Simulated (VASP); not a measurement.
Write the native input for VASP 6.6.1 that does the following.

- Task: electric field gradients
- Functional: r2SCAN
- Potentials or basis: VASP PAW PBE potentials, release 64 (P)
- Cutoff: 440 eV
- k mesh: 20 × 20 × 20
- Occupations: fermi-dirac, width 0.05 eV
- Spin: no spin polarisation
- Dipole correction: no
- Further INCAR settings: ALGO = Normal; EDIFF = 1e-08; NBANDS = 8

The system is P.

```
P
1.0
     0.00000    1.93819    1.93819
     1.93819    0.00000    1.93819
     1.93819    1.93819    0.00000
P
1
Direct
  0.00000 0.00000 0.00000
```

This isn't the form of P at room conditions, which is orthorhombic.

One way to write it, as run:

POSCAR

```
P
1.0
    0.0000000000      1.9381902623      1.9381902623
    1.9381902623      0.0000000000      1.9381902623
    1.9381902623      1.9381902623      0.0000000000
P
1
Direct
    0.0000000000      0.0000000000      0.0000000000
```

INCAR.step1

```
PREC     = Accurate       # precision mode
ENCUT    = 440            # plane-wave cutoff, eV
ISMEAR   = -1             # smearing method
SIGMA    = 0.05           # smearing width, eV
LREAL    = F              # projectors in reciprocal space
LASPH    = T              # aspherical terms in the spheres
NELM     = 120            # most SCF steps
NBANDS   = 8              # bands
GGA      = PE             # functional
ALGO     = Normal         # electronic algorithm
EDIFF    = 1E-5           # SCF threshold, eV
LWAVE    = T              # write WAVECAR
LCHARG   = F              # write CHGCAR
GGA_COMPAT= F
```

INCAR.step2

```
PREC     = Accurate       # precision mode
ENCUT    = 440            # plane-wave cutoff, eV
EDIFF    = 1E-8           # SCF threshold, eV
ISMEAR   = -1             # smearing method
SIGMA    = 0.05           # smearing width, eV
LREAL    = F              # projectors in reciprocal space
LASPH    = T              # aspherical terms in the spheres
NELM     = 120            # most SCF steps
ALGO     = Normal         # electronic algorithm
ISIF     = 2              # what is computed and relaxed
LWAVE    = F              # write WAVECAR
LCHARG   = F              # write CHGCAR
METAGGA  = R2SCAN         # meta-GGA
LMIXTAU  = T            
LEFG     = T            
NBANDS   = 8              # bands
ISTART   = 1            
GGA_COMPAT= F
```

KPOINTS

```
Automatic mesh
0
Gamma
  20 20 20
```

Potentials or basis: VASP PAW PBE potentials, release 64 (P).

Command:

```sh
$ cat potpaw_PBE.64/P/POTCAR > POTCAR
$ cp INCAR.step1 INCAR
$ mpirun -np 1 vasp_std > vasp.out
$ cp INCAR.step2 INCAR
$ mpirun -np 1 vasp_std > vasp.out
```

It gave:

* Pressure: 0.6 GPa
* Band gap on the k mesh: zero (an odd number of electrons rules out a gap without spin polarisation)
* Largest electric field gradient by atom: under 0.05 V/Å² on every atom

Caveat: the PAW data sets were made with another functional, which shifts forces and pressure a little; an odd number of electrons without spin polarisation forces a metal; a magnetic or distorted state may lie lower.

Wall time 2.7 min on 1 thread of Intel Xeon 8481C, with other jobs on the host, peak memory 0.13 GiB.
